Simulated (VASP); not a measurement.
# Sn (I4_1/amd) in VASP: further runs, part 2 of 2

VASP 6.6.1. The steps go on from the part before.

### Step 4. Single point, PBE (26.51 Å³/atom)

This run uses another cell than the first one, of 26.51 Å³/atom.

File INCAR:

```
SYSTEM = Sn
PREC = Accurate ; ENCUT = 520
EDIFF = 1E-6 ; ISMEAR = -1
SIGMA = 0.05 ; LREAL = .FALSE.
LASPH = .TRUE. ; NELM = 60
ALGO = Normal ; ISIF = 2
LWAVE = .FALSE. ; LCHARG = .FALSE.
GGA = PE ; NBANDS = 21
```

File KPOINTS:

```
regular mesh
0
G
  15 15 15
  0 0 0
```

File POSCAR:

```
Sn
1.0
   -2.8962799473      2.8962799473      1.5799741750
    2.8962799473     -2.8962799473      1.5799741750
    2.8962799473      2.8962799473     -1.5799741750
Sn
2
Direct
    0.0000000000      0.0000000000      0.0000000000
    0.7500000000      0.2500000000      0.5000000000
```

Potentials or basis: VASP PAW PBE potentials, release 64 (Sn_d).

Launch:

```console
$ cat potpaw_PBE.64/Sn_d/POTCAR > POTCAR
$ mpirun -np 1 vasp_std > vasp.out
```

OUTCAR:

```text
SYSTEM = Sn
   PREC = Accurate
   ENCUT = 520
   EDIFF = 1E-6
   ISMEAR = -1
   LREAL = .FALSE.
   LASPH = .TRUE.
   NELM = 60
   ISIF = 2
   GGA = PE

 ion  position               nearest neighbor table
   1  0.000  0.000  0.000-   2 3.00   2 3.00   2 3.00   2 3.00   2 3.74   2 3.74   2 3.74   2 3.74

   2  0.750  0.250  0.500-   1 3.00   1 3.00   1 3.00   1 3.00   1 3.74   1 3.74   1 3.74   1 3.74

  LATTYP: Found a body centered tetragonal cell.
 ALAT       =     5.7925598946
 C/A-ratio  =     0.5455184595

  Lattice vectors:

 A1 = (  -2.8962799473,   2.8962799473,   1.5799741750)
 A2 = (   2.8962799473,  -2.8962799473,   1.5799741750)
 A3 = (   2.8962799473,   2.8962799473,  -1.5799741750)

Analysis of symmetry for initial positions (statically):
=====================================================================
 Subroutine PRICEL returns:
 Original cell was already a primitive cell.

 Routine SETGRP: Setting up the symmetry group for a
 body centered tetragonal supercell.
[... 155 lines left out ...]
 maximum number of plane-waves:      1442
 NGX is ok and might be reduce to    36

 number of electron      28.0000012 magnetization

 Free energy of the ion-electron system (eV)
  ---------------------------------------------------
  ext. energy  EPLUGINS =         0.00000000
  ---------------------------------------------------
  free energy    TOTEN  =        -7.56984963 eV

  energy without entropy =       -7.56260115  energy(sigma->0) =       -7.56622539

 E-fermi :   8.2748     XC(G=0): -10.4165

 val. band max:        8.2626692881   @ k =  -0.0667  -0.2667   0.0667
 cond. band min:       8.2763566400   @ k =  -0.1333  -0.2000   0.1333
 fundamental gap:      0.0136873520
 Fermi energy:         8.2747799835

 k-point     1 :       0.0000    0.0000    0.0000
  band No.  band energies     occupation
      1     -13.4248      2.00000
      2     -13.3335      2.00000
      3     -13.2911      2.00000
      4     -13.2761      2.00000
      5     -13.1165      2.00000
      6     -13.1165      2.00000
[... 565 lines left out ...]
     20      15.4808      0.00000
     21      16.4298      0.00000

 [... further k-points ...]
[... 5 lines left out ...]
  --------------------------------------------------------------------------------------
  -------------------------------------------------------------------------------------
  Total        1.3941718      1.3941718      1.0460210      0.0000000      0.0000000      0.0000000
  in kB       42.1343030     42.1343030     31.6125779      0.0000000      0.0000000      0.0000000
  external PRESSURE =      38.6270613 kB  Pullay stress =       0.0000000 kB

 VOLUME and BASIS-vectors are now :
 -----------------------------------------------------------------------------
  energy-cutoff  :      520.00
  volume of cell :       53.01
      direct lattice vectors                 reciprocal lattice vectors
    -2.896279947  2.896279947  1.579974175     0.000000000  0.172635246  0.316460869
     2.896279947 -2.896279947  1.579974175     0.172635246  0.000000000  0.316460869
     2.896279947  2.896279947 -1.579974175     0.172635246  0.172635246  0.000000000

 POSITION                                       TOTAL-FORCE (eV/Angst)
 -----------------------------------------------------------------------------------
      0.00000      0.00000      0.00000         0.000000      0.000000     -0.000000
      0.00000      2.89628      0.78999        -0.000000     -0.000000      0.000000
 -----------------------------------------------------------------------------------
    total drift:                               -0.000000      0.000000     -0.000000

  FREE ENERGIE OF THE ION-ELECTRON SYSTEM (eV)
  ---------------------------------------------------
  free  energy   TOTEN  =        -7.5698496309 eV

  energy  without entropy=       -7.5626011466  energy(sigma->0) =       -7.56622539
```

stdout:

```text
POSCAR found type information on POSCAR Sn
 POSCAR found :  1 types and       2 ions
 scaLAPACK will be used
 LDA part: xc-table for (Slater+PW92), standard interpolation
 POSCAR, INCAR and KPOINTS ok, starting setup
 FFT: planning ... GRIDC
 FFT: planning ... GRID_SOFT
 FFT: planning ... GRID
 WAVECAR not read
 entering main loop
```

It took 5.7 min on 1 thread of AMD EPYC 7R13 (Zen 3), shared host; peak memory 0.35 GiB.

What came out:

```
Free energy            : -7.5698 eV
Pressure               : 3.9 GPa
Band gap on the k mesh : zero (bands 14 and 15 overlap by 4.42 eV)
```

Levels at points of the mesh, in eV from the Fermi level:
```
           k point  band 12  band 13  band 14  band 15  band 16  band 17
(0.00, 0.00, 0.00)    -3.55    -2.04    -2.04     2.94     6.36     6.36
```

Caveat: the cell stands under pressure; spin-orbit coupling is left out, which moves the levels of the heavy elements.
